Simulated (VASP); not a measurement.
A run of VASP 6.6.1:

File INCAR:

```
PREC = Accurate
ENCUT = 500
EDIFF = 1E-6
ISMEAR = 0
SIGMA = 0.15
LREAL = F
LASPH = T
NELM = 120
ALGO = Normal
ISIF = 2
LWAVE = F
LCHARG = F
GGA = PS
NBANDS = 13
GGA_COMPAT = F
```

The input KPOINTS:

```
regular mesh
0
Gamma
  20 20 20
```

File POSCAR:

```
W
1.0
   -1.6611920000      1.6611920000      1.7250840000
    1.6611920000     -1.6611920000      1.7250840000
    1.6611920000      1.6611920000     -1.7250840000
W
1
Direct
    0.0000000000      0.0000000000      0.0000000000
```

Potentials or basis: VASP PAW PBE potentials, release 64 (W_sv).

Launch:

```sh
$ cat potpaw_PBE.64/W_sv/POTCAR > POTCAR
$ mpirun -np 1 vasp_std > vasp.out
```

Hardware: 1 thread of Intel Xeon 8481C, on a shared host.

Question: Estimate the wall time of this run.

Answer: Run time: 73 s on 1 thread of Intel Xeon 8481C (shared host), peak memory 0.25 GiB. Counts: scf iterations 11, k points 641.
